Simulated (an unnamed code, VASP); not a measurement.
One calculation of Mg, two programs

```
CELL_PARAMETERS angstrom
3.10932 0.00000 0.00000
-1.55466 2.69275 0.00000
0.00000 0.00000 11.71410
ATOMIC_POSITIONS crystal
Mg 0.66667 0.33333 0.00000
Mg 0.00000 0.00000 0.76610
Mg 0.00000 0.00000 0.50000
Mg 0.00000 0.00000 0.23390
```

Alike in both runs: functional PBE; k mesh 6 × 6 × 2; occupations gaussian, width 0.1 eV; no spin polarisation.

The unnamed code relaxed the structure, and its values are those at the end. VASP's run is a single point on that final structure, the one shown.

|  | VASP | unnamed code |
| --- | --- | --- |
| version | VASP 6.6.1 | unnamed code |
| potentials or method | VASP PAW PBE potentials, release 64 (Mg), cutoff 520 eV | scalar-relativistic, plane waves, PAW |
| valence electrons in the cell | 8 | 40 |

|  | VASP | unnamed code | unnamed code less VASP |
| --- | --- | --- | --- |
| gap on the k mesh at the Fermi level (eV) | none | none | - |
| pressure (GPa) | 0.0 | 0.1 | +0.10 |

A gap of «none» marks a metal or a gap that the smearing closes. With one functional, cell and mesh, what is left measures potentials, basis and numerics. VASP's potentials hold 8 valence electrons a cell and the unnamed code's 40, so a difference there can come from the potentials and not from the codes.

The k mesh is coarse, so the values compare programs but aren't converged.

Time and hardware:

|  | unnamed code | VASP |
| --- | --- | --- |
| wall time | 38 s | not given |
| run on | 2 threads | 1 core |
| processor | Intel Xeon at 2.5 GHz (Skylake/Cascade Lake) | Intel Xeon 8259CL |
| launch command | `dft run input.yaml --threads 2 --pin off --max-ram 5120MiB --backend cpu --events-out ev --progress --plain --runs-dir out` | `mpirun -np 1 vasp_std > vasp.out` |

Each time is that of a single run on a host shared with other jobs, which can slow it. The unnamed code's time covers its whole relaxation, of 10 steps. The unnamed code was a development build.
